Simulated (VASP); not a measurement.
Write the native input for VASP 6.6.1 that does the following.

```yaml
Task: relaxation of cell and atoms
Functional: PBEsol
Dispersion: D3(BJ)
Potentials_or_basis: VASP PAW PBE potentials, release 64 (Br, Li_sv)
Cutoff: 750 eV
k_mesh: 5 × 5 × 5
Occupations: gaussian, width 0.01 eV
Spin: non-collinear spin, zero start, spin-orbit coupling
Starting_moments: "[[0.0, 0.0, 0.0], [0.0, 0.0, 0.0]] μB"
Dipole_correction: no
Further_INCAR_settings: ALGO = Normal; EDIFF = 1e-07; IBRION = 2; EDIFFG = -0.01; NSW = 60; ISIF = 3
```

The structure of LiBr lies in POSCAR:

```
LiBr
1.0
    0.0000000000      2.7506500000      2.7506500000
    2.7506500000      0.0000000000      2.7506500000
    2.7506500000      2.7506500000      0.0000000000
Br Li
1 1
Direct
    0.5000000000      0.5000000000      0.5000000000
    0.0000000000      0.0000000000      0.0000000000
```

The input as run:

INCAR

```
SYSTEM = LiBr
PREC     = Accurate       ! precision mode
ENCUT    = 750            ! plane-wave cutoff, eV
EDIFF    = 1E-7           ! SCF threshold, eV
ISMEAR   = 0              ! smearing method
SIGMA    = 0.01           ! smearing width, eV
LREAL    = .FALSE.        ! projectors in reciprocal space
LASPH    = .TRUE.         ! aspherical terms in the spheres
NELM     = 200            ! most SCF steps
ALGO     = Normal         ! electronic algorithm
ISIF     = 3              ! what is computed and relaxed
LWAVE    = .FALSE.        ! write WAVECAR
LCHARG   = .FALSE.        ! write CHGCAR
LNONCOLLINEAR= .TRUE.         ! non-collinear magnetism
MAGMOM   = 0 0 0 0 0 0    ! initial moments
LORBIT   = 11             ! projections on sites
LSORBIT  = .TRUE.         ! spin-orbit coupling
GGA_COMPAT= .FALSE.      
LORBMOM  = .TRUE.       
GGA      = PS             ! functional
IVDW     = 12             ! dispersion correction
IBRION   = 2              ! ionic algorithm
NSW      = 60             ! ionic steps
EDIFFG   = -0.01          ! ionic threshold
NELMIN   = 4
```

KPOINTS

```
regular mesh
0
G
  5 5 5
  0 0 0
```

Potentials or basis: VASP PAW PBE potentials, release 64 (Br, Li_sv).

Launch:

```sh
$ cat potpaw_PBE.64/Br/POTCAR potpaw_PBE.64/Li_sv/POTCAR > POTCAR
$ mpirun -np 1 vasp_ncl > vasp.out
```

Results of the run:

```yaml
Relaxed_volume: 18.67 Å³/atom
Relaxed_cell: a = 3.752 Å, b = 3.752 Å, c = 3.752 Å, α = 60.00°, β = 60.00°, γ = 60.00°
Space_group_after_relaxing_to_0.1_Å: Fm-3m (No. 225)
Energy_gained_by_relaxing: 20.8 meV/atom
Ionic_steps: 4
Pressure_after_relaxing: 0.0 GPa
Net_moment: 0.00 μB per cell
Valence_electrons_inside_the_program's_atomic_spheres: Br 4.91; Li 2.05
Dispersion_energy_per_atom: -0.227 eV
```

Caveat: the k points lie up to 0.41 Å⁻¹ apart in the final cell; the PAW data sets were made with another functional, which shifts forces and pressure a little.

Wall time 3.4 min on 1 thread of Intel(R) Xeon(R) Platinum 8375C CPU @ 2.90GHz (Ice Lake), on a shared host, peak memory 0.39 GiB.
